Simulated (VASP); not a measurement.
Crystal: Si.

```
CELL_PARAMETERS angstrom
-1.74514 1.74514 5.09888
1.74514 -1.74514 5.09888
1.74514 1.74514 -5.09888
ATOMIC_POSITIONS crystal
Si 0.78632 0.78632 0.00000
Si 0.53632 0.03632 0.50000
Si 0.21368 0.21368 0.00000
Si 0.96368 0.46368 0.50000
```

The cell was generated, and may not be a known phase.

| Item | Value |
| --- | --- |
| Program | VASP 6.6.1 |
| Task | relaxation of cell and atoms |
| Functional | PBE |
| Potentials or basis | VASP PAW PBE potentials, release 64 (Si) |
| Cutoff | 600 eV |
| k mesh | 18 × 18 × 18 |
| Occupations | gaussian, width 0.1 eV |
| Spin | no spin polarisation |

At the start: pressure -0.0 GPa; volume 15.53 Å³/atom.

Problem. Where does the relaxation end?

Solution. Over 11 steps the energy falls by 6.5 meV/atom and the volume is 15.70 Å³/atom (+1.1 %); space group I4_1/amd (No. 141, to 0.1 Å) before and after.

Step by step:
```tsv
step	energy change (eV)	largest force (eV/Å)	pressure (GPa)	volume (Å³)
1	0.0000	0.0257	-0.01	62.11
2	-0.0105	0.0154	0.15	62.10
3	-0.0170	0.1335	0.91	62.02
4	-0.0195	0.0909	0.56	62.06
5	-0.0196	0.0981	0.61	62.05
6	-0.0226	0.0904	-0.33	62.79
7	-0.0227	0.0895	-0.43	62.87
8	-0.0253	0.0421	-0.15	62.78
9	-0.0258	0.0087	0.04	62.72
10	-0.0258	0.0070	0.05	62.72
11	-0.0259	0.0006	-0.07	62.79
```

Final structure:
```cif
data_structure
_symmetry_space_group_name_H-M 'P 1'
_symmetry_Int_Tables_number 1
_cell_length_a 5.8435
_cell_length_b 5.8435
_cell_length_c 5.8435
_cell_angle_alpha 145.791
_cell_angle_beta 145.791
_cell_angle_gamma 49.157
_cell_volume 62.79
loop_
_atom_site_label
_atom_site_type_symbol
_atom_site_fract_x
_atom_site_fract_y
_atom_site_fract_z
_atom_site_occupancy
Si1 Si 0.78826 0.78826 0.00000 1
Si2 Si 0.53826 0.03825 0.50000 1
Si3 Si 0.21175 0.21175 0.00000 1
Si4 Si 0.96175 0.46175 0.50000 1
```

Cost: the PBE cell relaxation behind this (4 atoms in its input) took 72 min of wall time on one MPI rank of Intel Xeon Platinum 8375C (Ice Lake). Launch command: `mpirun -np 1 vasp_std > vasp.out`. The host was shared with other jobs, which can slow a run.
